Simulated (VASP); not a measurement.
A run of VASP 6.6.1 is set up as follows.

The input POSCAR:

```
CdS
1.0
   -0.0717168421      2.9392148400      2.9392148400
    2.9392148400     -0.0717168421      2.9392148400
    2.8674979979      2.8674979979      0.0000000000
Cd S
1 1
Direct
   -0.0053866617     -0.0053866617      0.0053866617
    0.2553866617      0.2553866617      0.2446133383
```

The input INCAR.step1:

```
PREC     = Accurate       # precision mode
ENCUT    = 520            # plane-wave cutoff, eV
EDIFF    = 1E-5           # SCF threshold, eV
ISMEAR   = 0              # smearing method
SIGMA    = 0.01           # smearing width, eV
LREAL    = False          # projectors in reciprocal space
LASPH    = True           # aspherical terms in the spheres
NELM     = 100            # most SCF steps
ALGO     = Normal         # electronic algorithm
ISIF     = 2              # what is computed and relaxed
LWAVE    = True           # write WAVECAR
LCHARG   = False          # write CHGCAR
GGA      = PE             # functional
NBANDS   = 16             # bands
KPAR     = 2
```

INCAR.step2

```
PREC     = Accurate       # precision mode
ENCUT    = 520            # plane-wave cutoff, eV
EDIFF    = 1E-6           # SCF threshold, eV
ISMEAR   = 0              # smearing method
SIGMA    = 0.01           # smearing width, eV
LREAL    = False          # projectors in reciprocal space
LASPH    = True           # aspherical terms in the spheres
NELM     = 100            # most SCF steps
ALGO     = Normal         # electronic algorithm
ISIF     = 2              # what is computed and relaxed
LWAVE    = False          # write WAVECAR
LCHARG   = False          # write CHGCAR
GGA      = PE             # functional
LHFCALC  = True           # exact exchange
HFSCREEN = 0.2079         # screening, 1/A
PRECFOCK = Normal       
ISTART   = 1            
NBANDS   = 16             # bands
KPAR     = 2
```

The input KPOINTS:

```
Automatic mesh
0
Gamma
  6 6 6
```

Potentials or basis: VASP PAW PBE potentials, release 64 (Cd, S).

Launch:

```sh
$ cat potpaw_PBE.64/Cd/POTCAR potpaw_PBE.64/S/POTCAR > POTCAR
$ cp INCAR.step1 INCAR
$ mpirun -np 2 vasp_std > vasp.out
$ cp INCAR.step2 INCAR
$ mpirun -np 2 vasp_std > vasp.out
```

Q: What does it give for the pressure?

A: 0.5 GPa.

Q: Estimate the largest force.

A: 0.008 eV/Å.

Forces in eV/Å, atoms in the order of the input:
```
Cd   0.000  0.000  0.008
S    0.000  0.000 -0.008
```

Caveat: the cell differs from its parent crystal (shear xy strain -4.9%); the structure was generated, so it needn't be the stable form of CdS; the PAW data sets were made with another functional, which shifts forces and pressure a little.

The HSE06 single point behind this (2 atoms in its input) took 47 min of wall time on 2 MPI ranks of Intel Xeon Platinum 8559C (Emerald Rapids). The host was shared, so the time is rough.
